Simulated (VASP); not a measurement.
A run of VASP 6.6.1 is set up as follows.

Contents of INCAR:

```
SYSTEM = GaH3
PREC = Accurate
ENCUT = 520
EDIFF = 1E-6
ISMEAR = 0
SIGMA = 0.1
LREAL = .False.
LASPH = .True.
NELM = 60
ALGO = Normal
ISIF = 2
LWAVE = .False.
LCHARG = .False.
GGA = PE
NBANDS = 16
```

Contents of KPOINTS:

```
Automatic mesh
0
Gamma
  16 16 16
  0 0 0
```

POSCAR

```
GaH3
1.0
    3.0164859739      0.0000000000      0.0000000000
    0.0000000000      3.0164859739      0.0000000000
    0.0000000000      0.0000000000      3.0164859739
Ga H
1 3
Direct
    0.0000000000      0.0000000000      0.0000000000
    0.0000000000      0.5000000000      0.5000000000
    0.5000000000      0.0000000000      0.5000000000
    0.5000000000      0.5000000000      0.0000000000
```

Potentials or basis: VASP PAW PBE potentials, release 64 (Ga_d, H).

The run is started by

```console
$ cat potpaw_PBE.64/Ga_d/POTCAR potpaw_PBE.64/H/POTCAR > POTCAR
$ mpirun -np 1 vasp_std > vasp.out
```

Predict the band gap on the k mesh.

zero (bands 8 and 9 overlap by 5.19 eV).

Estimate the pressure.

-0.3 GPa.

Time and hardware: the PBE single point behind this (4 atoms in its input) took 50 s on one MPI rank of AMD EPYC 7R43 (Zen 3). The host was shared with other jobs, which can slow a run.
